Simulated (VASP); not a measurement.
# N (Fm-3m) in VASP: a series of runs, part 2 of 2

VASP 6.6.1. Earlier steps stand in the parts before.

## 4. Electric field gradients, PBE (volume scaled by 0.975)

INCAR

```
SYSTEM = N
  PREC = Accurate
  ENCUT = 520
  EDIFF = 1E-8
  ISMEAR = -1
  SIGMA = 0.05
  LREAL = .FALSE.
  LASPH = .TRUE.
  NELM = 60
  ALGO = Normal
  ISIF = 2
  LWAVE = .FALSE.
  LCHARG = .FALSE.
  GGA = PE
  LEFG = .TRUE.
  NBANDS = 8
```

KPOINTS

```
Automatic mesh
0
G
  20 20 20
  0 0 0
```

POSCAR

```
N
1.0
    0.0000000000      1.5473632513      1.5473632513
    1.5473632513      0.0000000000      1.5473632513
    1.5473632513      1.5473632513      0.0000000000
N
1
Direct
    0.0000000000      0.0000000000      0.0000000000
```

Potentials or basis: VASP PAW PBE potentials, release 64 (N).

Run with:

```
cat potpaw_PBE.64/N/POTCAR > POTCAR
mpirun -np 1 vasp_std > vasp.out
```

OUTCAR:

```text
SYSTEM = N
   PREC = Accurate
   ENCUT = 520
   EDIFF = 1E-8
   ISMEAR = -1
   LREAL = .FALSE.
   LASPH = .TRUE.
   NELM = 60
   ISIF = 2
   GGA = PE

 ion  position               nearest neighbor table
   1  0.000  0.000  0.000-

  LATTYP: Found a face centered cubic cell.
 ALAT       =     3.0947265026

  Lattice vectors:

 A1 = (   0.0000000000,   1.5473632513,   1.5473632513)
 A2 = (   1.5473632513,   0.0000000000,   1.5473632513)
 A3 = (   1.5473632513,   1.5473632513,   0.0000000000)

Analysis of symmetry for initial positions (statically):
=====================================================================
 Subroutine PRICEL returns:
 Original cell was already a primitive cell.

 Routine SETGRP: Setting up the symmetry group for a
 face centered cubic supercell.

 Subroutine GETGRP returns: Found 48 space group operations
 (whereof 48 operations were pure point group operations)
 out of a pool of 48 trial point group operations.

The static configuration has the point symmetry O_h .

Analysis of symmetry for dynamics (positions and initial velocities):
=====================================================================
 Subroutine PRICEL returns:
 Original cell was already a primitive cell.

 Routine SETGRP: Setting up the symmetry group for a
 face centered cubic supercell.

 Subroutine GETGRP returns: Found 48 space group operations
 (whereof 48 operations were pure point group operations)
 out of a pool of 48 trial point group operations.

The dynamic configuration has the point symmetry O_h .

 Subroutine INISYM returns: Found 48 space group operations
 (whereof 48 operations are pure point group operations),
 and found     1 'primitive' translations

----------------------------------------------------------------------------------------

                                     Primitive cell

  volume of cell :       7.4098

  direct lattice vectors                    reciprocal lattice vectors
     0.000000000  1.547363251  1.547363251    -0.323130331  0.323130331  0.323130331
     1.547363251  0.000000000  1.547363251     0.323130331 -0.323130331  0.323130331
     1.547363251  1.547363251  0.000000000     0.323130331  0.323130331 -0.323130331

  length of vectors
     2.188302096  2.188302096  2.188302096     0.559678151  0.559678151  0.559678151

  position of ions in fractional coordinates (direct lattice)
     0.000000000  0.000000000  0.000000000

  ion indices of the primitive-cell ions
   primitive index   ion index
                 1           1

----------------------------------------------------------------------------------------

 KPOINTS: Automatic mesh

Automatic generation of k-mesh.
 Grid dimensions read from file:
 generate k-points for:   20   20   20
[... 62 lines left out ...]
   ENCUT  =  520.0 eV  38.22 Ry    6.18 a.u.   4.07  4.07  4.07*2*pi/ulx,y,z
   NELM   =     60;   NELMIN=  2; NELMDL= -5     # of ELM steps
   EDIFF  = 0.1E-07   stopping-criterion for ELM
   LREAL  =      F    real-space projection
   EDIFFG = 0.1E-06   stopping-criterion for IOM
   NSW    =      0    number of steps for IOM
   IBRION =     -1    ionic relax: 0-MD 1-quasi-New 2-CG
   NFREE  =      0    steps in history (QN), initial steepest desc. (CG)
   ISIF   =      2    stress and relaxation
   ISYM   =      2    0-nonsym 1-usesym 2-fastsym
   POTIM  = 0.5000    time-step for ionic-motion
   TEBEG  =    0.0;   TEEND  =   0.0 temperature during run
   PSTRESS=    0.0 pullay stress
   NELECT =       5.0000    total number of electrons
   NUPDOWN=      -1.0000    fix difference up-down
   EMIN   =  10.00;   EMAX   =-10.00  energy-range for DOS
   EFERMI =   0.00;   METHOD = LEGACY
   ISMEAR =    -1;   SIGMA  =   0.05  broadening in eV -4-tet -1-fermi 0-gaus
   EFERMI_NEDOS =   21; number of points for ismear=-14 and -15
   IALGO  =     38    algorithm
   IMIX   =      4    mixing-type and parameters
     AMIX     =   0.40;   BMIX     =  1.00
     AMIX_MAG =   1.60;   BMIX_MAG =  1.00
  volume/ion in A,a.u.               =       7.41        50.00
  Fermi-wavevector in a.u.,A,eV,Ry     =   1.435917  2.713489 28.053261  2.061857
  Thomas-Fermi vector in A             =   2.555162
   LORBIT       =      0    0 simple, 1 ext, 2 COOP (PROOUT), +10 PAW based schemes
   GGA     = PE    functional components
[... 5 lines left out ...]
 non-spin polarized calculation
  energy-cutoff  :      520.00
  volume of cell :        7.41
 maximum number of plane-waves:       210
   NGX =  9   NGY =  9   NGZ =  9

 number of electron       4.9999999 magnetization

 Free energy of the ion-electron system (eV)
  ---------------------------------------------------
  ext. energy  EPLUGINS =         0.00000000
  ---------------------------------------------------
  free energy    TOTEN  =        -3.83898179 eV

  energy without entropy =       -3.83308794  energy(sigma->0) =       -3.83603487

 E-fermi :   5.6582     XC(G=0): -12.7133

 val. band max:        5.6509731491   @ k =  -0.1500   0.1500   0.0500
 cond. band min:       5.6667851467   @ k =  -0.4000   0.4000   0.1000
 fundamental gap:      0.0158119975
 Fermi energy:         5.6582383571

 k-point     1 :       0.0000    0.0000    0.0000
  band No.  band energies     occupation
      1     -14.6666      2.00000
      2       9.7741      0.00000
      3       9.7741      0.00000
      4       9.7741      0.00000
      5      29.5480      0.00000
      6      37.7920      0.00000
      7      37.7920      0.00000
      8      37.7920      0.00000
[... 243 lines left out ...]
 k-point    24 :      -0.3500    0.0500    0.0000
  band No.  band energies     occupation
      1      -9.9213      2.00000
      2       0.4608      2.00000
      3       8.3627      0.00000
      4       8.8480      0.00000
      5      28.7551      0.00000
      6      32.1154      0.00000
      7      35.9237      0.00000
      8      36.2103      0.00000

 [... further k-points ...]

------------------------ aborting loop because EDIFF is reached ----------------------------------------

  FORCE on cell =-STRESS in cart. coord.  units (eV):
  Direction    XX          YY          ZZ          XY          YZ          ZX
  --------------------------------------------------------------------------------------
  -------------------------------------------------------------------------------------
  Total        0.2062649      0.2062649      0.2062649     -0.0000000     -0.0000000      0.0000000
  in kB       44.5994058     44.5994058     44.5994058     -0.0000000     -0.0000000      0.0000000
  external PRESSURE =      44.5994058 kB  Pullay stress =       0.0000000 kB

 VOLUME and BASIS-vectors are now :
 -----------------------------------------------------------------------------
  energy-cutoff  :      520.00
  volume of cell :        7.41
      direct lattice vectors                 reciprocal lattice vectors
     0.000000000  1.547363251  1.547363251    -0.323130331  0.323130331  0.323130331
     1.547363251  0.000000000  1.547363251     0.323130331 -0.323130331  0.323130331
     1.547363251  1.547363251  0.000000000     0.323130331  0.323130331 -0.323130331

 POSITION                                       TOTAL-FORCE (eV/Angst)
 -----------------------------------------------------------------------------------
      0.00000      0.00000      0.00000         0.000000      0.000000      0.000000
 -----------------------------------------------------------------------------------
    total drift:                               -0.000000      0.000000     -0.000000

  FREE ENERGIE OF THE ION-ELECTRON SYSTEM (eV)
  ---------------------------------------------------
  free  energy   TOTEN  =        -3.8389817936 eV

  energy  without entropy=       -3.8330879398  energy(sigma->0) =       -3.83603487

 Electric field gradients (V/A^2)
---------------------------------------------------------------------
 ion       V_xx      V_yy      V_zz      V_xy      V_xz      V_yz
---------------------------------------------------------------------
   1      -0.000     0.000    -0.000     0.000     0.000     0.000
---------------------------------------------------------------------

 Electric field gradients after diagonalization (V/A^2)
 (convention: |V_zz| > |V_xx| > |V_yy|)
----------------------------------------------------------------------
 ion       V_xx      V_yy      V_zz     asymmetry (V_yy - V_xx)/ V_zz
----------------------------------------------------------------------
   1      -0.000    -0.000     0.001       0.000
----------------------------------------------------------------------

           NMR quadrupolar parameters

 Cq : quadrupolar parameter    Cq=e*Q*V_zz/h
 eta: asymmetry parameters     (V_yy - V_xx)/ V_zz
 Q  : nuclear electric quadrupole moment in mb (millibarn)
----------------------------------------------------------------------
 ion       Cq(MHz)       eta       Q (mb)
----------------------------------------------------------------------
   1       0.000       0.000       1.000
----------------------------------------------------------------------
```

OSZICAR:

```text
N       E                     dE             d eps       ncg     rms          rms(c)
DAV:   1     0.312772108687E+00    0.31277E+00   -0.26222E+03  4568   0.541E+02
DAV:   2    -0.382005764449E+01   -0.41328E+01   -0.39325E+01  5344   0.682E+01
DAV:   3    -0.384013899761E+01   -0.20081E-01   -0.20019E-01  4608   0.407E+00
DAV:   4    -0.384014424009E+01   -0.52425E-05   -0.52430E-05  5712   0.640E-02
DAV:   5    -0.384014424124E+01   -0.11470E-08   -0.71063E-09  4744   0.552E-04    0.945E-01
DAV:   6    -0.383871431123E+01    0.14299E-02   -0.34978E-03  4488   0.423E-01    0.530E-01
DAV:   7    -0.383888464309E+01   -0.17033E-03   -0.24876E-03  4280   0.370E-01    0.114E-01
DAV:   8    -0.383898162189E+01   -0.96979E-04   -0.72926E-05  4224   0.816E-02    0.700E-03
DAV:   9    -0.383898203937E+01   -0.41748E-06   -0.46051E-07  5168   0.653E-03    0.402E-03
DAV:  10    -0.383898183451E+01    0.20486E-06   -0.15224E-07  4192   0.348E-03    0.251E-04
DAV:  11    -0.383898180084E+01    0.33666E-07   -0.23958E-09  3480   0.403E-04    0.966E-05
DAV:  12    -0.383898179361E+01    0.72284E-08   -0.13105E-10  2224   0.122E-04
   1 F= -.38389818E+01 E0= -.38360349E+01  d E =-.589385E-02
```

stdout:

```text
POSCAR found type information on POSCAR N
 POSCAR found :  1 types and       1 ions
 scaLAPACK will be used
 LDA part: xc-table for (Slater+PW92), standard interpolation
 POSCAR, INCAR and KPOINTS ok, starting setup
 FFT: planning ... GRIDC
 FFT: planning ... GRID_SOFT
 FFT: planning ... GRID
 WAVECAR not read
 entering main loop
ion   1
```

Wall time 5.1 s (1 thread of Intel Xeon Platinum 8488C (Sapphire Rapids), shared host); peak memory 0.11 GiB.

What came out:

```yaml
Free_energy: -3.8390 eV
Pressure: 4.5 GPa
```

Caveat: without QUAD_EFG the Cq values of the log hold for a quadrupole moment of 1 mb, not for the nuclei.

## 5. Electric field gradients, PBE (volume scaled by 1.025)

INCAR

```
PREC = Accurate
ENCUT = 520
EDIFF = 1E-8
ISMEAR = -1
SIGMA = 0.05
LREAL = False
LASPH = True
NELM = 80
ALGO = Normal
ISIF = 2
LWAVE = False
LCHARG = False
GGA = PE
LEFG = True
NBANDS = 8
```

KPOINTS

```
Automatic mesh
0
Gamma
  20 20 20
```

POSCAR

```
N
1.0
    0.0000000000      1.5733742144      1.5733742144
    1.5733742144      0.0000000000      1.5733742144
    1.5733742144      1.5733742144      0.0000000000
N
1
Direct
    0.0000000000      0.0000000000      0.0000000000
```

Potentials or basis: VASP PAW PBE potentials, release 64 (N).

Run with:

```
cat potpaw_PBE.64/N/POTCAR > POTCAR
mpirun -np 1 vasp_std > vasp.out
```

OUTCAR:

```text
PREC = Accurate
   ENCUT = 520
   EDIFF = 1E-8
   ISMEAR = -1
   LREAL = False
   LASPH = True
   NELM = 80
   ISIF = 2
   GGA = PE

 ion  position               nearest neighbor table
   1  0.000  0.000  0.000-

  LATTYP: Found a face centered cubic cell.
 ALAT       =     3.1467484288

  Lattice vectors:

 A1 = (   0.0000000000,   1.5733742144,   1.5733742144)
 A2 = (   1.5733742144,   0.0000000000,   1.5733742144)
 A3 = (   1.5733742144,   1.5733742144,   0.0000000000)

Analysis of symmetry for initial positions (statically):
=====================================================================
 Subroutine PRICEL returns:
 Original cell was already a primitive cell.

 Routine SETGRP: Setting up the symmetry group for a
 face centered cubic supercell.

 Subroutine GETGRP returns: Found 48 space group operations
 (whereof 48 operations were pure point group operations)
 out of a pool of 48 trial point group operations.

The static configuration has the point symmetry O_h .

Analysis of symmetry for dynamics (positions and initial velocities):
=====================================================================
 Subroutine PRICEL returns:
 Original cell was already a primitive cell.

 Routine SETGRP: Setting up the symmetry group for a
 face centered cubic supercell.

 Subroutine GETGRP returns: Found 48 space group operations
 (whereof 48 operations were pure point group operations)
 out of a pool of 48 trial point group operations.

The dynamic configuration has the point symmetry O_h .
[... 151 lines left out ...]

 k-point     1 :       0.0000    0.0000    0.0000
  band No.  band energies     occupation
      1     -14.7079      2.00000
      2       8.8595      0.00000
      3       8.8595      0.00000
      4       8.8595      0.00000
      5      27.6788      0.00000
      6      36.5066      0.00000
      7      36.5066      0.00000
      8      36.5066      0.00000
[... 243 lines left out ...]
 k-point    24 :      -0.3500    0.0500    0.0000
  band No.  band energies     occupation
      1     -10.2156      2.00000
      2       0.0215      2.00000
      3       7.5371      0.00000
      4       7.9913      0.00000
      5      27.3964      0.00000
      6      30.6688      0.00000
      7      34.5896      0.00000
      8      34.9817      0.00000

 [... further k-points ...]

------------------------ aborting loop because EDIFF is reached ----------------------------------------

  FORCE on cell =-STRESS in cart. coord.  units (eV):
  Direction    XX          YY          ZZ          XY          YZ          ZX
  --------------------------------------------------------------------------------------
  -------------------------------------------------------------------------------------
  Total       -0.2105373     -0.2105373     -0.2105373      0.0000000      0.0000000      0.0000000
  in kB      -43.3025622    -43.3025622    -43.3025622      0.0000000      0.0000000      0.0000000
  external PRESSURE =     -43.3025622 kB  Pullay stress =       0.0000000 kB

 VOLUME and BASIS-vectors are now :
 -----------------------------------------------------------------------------
  energy-cutoff  :      520.00
  volume of cell :        7.79
      direct lattice vectors                 reciprocal lattice vectors
     0.000000000  1.573374214  1.573374214    -0.317788353  0.317788353  0.317788353
     1.573374214  0.000000000  1.573374214     0.317788353 -0.317788353  0.317788353
     1.573374214  1.573374214  0.000000000     0.317788353  0.317788353 -0.317788353

 POSITION                                       TOTAL-FORCE (eV/Angst)
 -----------------------------------------------------------------------------------
      0.00000      0.00000      0.00000         0.000000      0.000000     -0.000000
 -----------------------------------------------------------------------------------
    total drift:                                0.000000     -0.000000     -0.000000

  FREE ENERGIE OF THE ION-ELECTRON SYSTEM (eV)
  ---------------------------------------------------
  free  energy   TOTEN  =        -3.8394657656 eV

  energy  without entropy=       -3.8333869256  energy(sigma->0) =       -3.83642635

 Electric field gradients (V/A^2)
---------------------------------------------------------------------
 ion       V_xx      V_yy      V_zz      V_xy      V_xz      V_yz
---------------------------------------------------------------------
   1      -0.000    -0.000    -0.000    -0.000    -0.000    -0.000
---------------------------------------------------------------------

 Electric field gradients after diagonalization (V/A^2)
 (convention: |V_zz| > |V_xx| > |V_yy|)
----------------------------------------------------------------------
 ion       V_xx      V_yy      V_zz     asymmetry (V_yy - V_xx)/ V_zz
----------------------------------------------------------------------
   1       0.000     0.000    -0.000       0.000
----------------------------------------------------------------------

           NMR quadrupolar parameters

 Cq : quadrupolar parameter    Cq=e*Q*V_zz/h
 eta: asymmetry parameters     (V_yy - V_xx)/ V_zz
 Q  : nuclear electric quadrupole moment in mb (millibarn)
----------------------------------------------------------------------
 ion       Cq(MHz)       eta       Q (mb)
----------------------------------------------------------------------
   1      -0.000       0.000       1.000
----------------------------------------------------------------------
```

OSZICAR:

```text
N       E                     dE             d eps       ncg     rms          rms(c)
DAV:   1     0.278985732479E+00    0.27899E+00   -0.26137E+03  4536   0.538E+02
DAV:   2    -0.382248370233E+01   -0.41015E+01   -0.38464E+01  5280   0.668E+01
DAV:   3    -0.384288214807E+01   -0.20398E-01   -0.20041E-01  4608   0.411E+00
DAV:   4    -0.384288750475E+01   -0.53567E-05   -0.53563E-05  5744   0.665E-02
DAV:   5    -0.384288750551E+01   -0.75545E-09   -0.10291E-08  4712   0.678E-04    0.907E-01
DAV:   6    -0.383962725962E+01    0.32602E-02   -0.59060E-03  4392   0.544E-01    0.489E-01
DAV:   7    -0.383934868366E+01    0.27858E-03   -0.37147E-03  4312   0.448E-01    0.112E-01
DAV:   8    -0.383946541448E+01   -0.11673E-03   -0.84186E-05  4304   0.898E-02    0.621E-03
DAV:   9    -0.383946609127E+01   -0.67679E-06   -0.56648E-07  5240   0.700E-03    0.433E-03
DAV:  10    -0.383946580138E+01    0.28989E-06   -0.16183E-07  4200   0.353E-03    0.221E-04
DAV:  11    -0.383946577299E+01    0.28386E-07   -0.28235E-09  3296   0.439E-04    0.104E-04
DAV:  12    -0.383946576557E+01    0.74267E-08   -0.17924E-10  2224   0.139E-04
   1 F= -.38394658E+01 E0= -.38364263E+01  d E =-.607884E-02
```

It took 14 s on 1 thread of Intel Xeon Platinum 8488C (Sapphire Rapids), shared host; peak memory 0.12 GiB.

What came out:

* Free energy: -3.8395 eV
* Pressure: -4.3 GPa

Levels at points of the mesh, in eV from the Fermi level:
```csv
k point,band 1,band 2,band 3,band 4,band 5,band 6
"(0.00, 0.00, 0.00)",-19.70,3.87,3.87,3.87,22.69,31.51
"(0.50, 0.00, 0.00)",-13.25,-7.82,2.74,2.74,21.78,26.23
"(0.50, 0.50, 0.00)",-10.86,-6.43,0.14,0.14,14.99,18.59
```

Caveat: without QUAD_EFG the Cq values of the log hold for a quadrupole moment of 1 mb, not for the nuclei.

## 6. Overview

```tsv
cell	gap on the mesh (eV)	pressure (GPa)
a = 2.169 Å, angles 60.0°, 1 atom	none	9.7
a = 2.207 Å, angles 60.0°, 1 atom	none	-0.2
a = 2.188 Å, angles 60.0°, 1 atom	none	4.5
a = 2.225 Å, angles 60.0°, 1 atom	none	-4.3
```

Alike in all rows: task electric field gradients; level PBE; potentials or basis VASP PAW PBE potentials, release 64 (N); no spin polarisation; k mesh 20 × 20 × 20; cutoff (eV) 520; smearing fermi-dirac 0.05 eV.

Absolute energies hang on the potentials; compare differences alone.
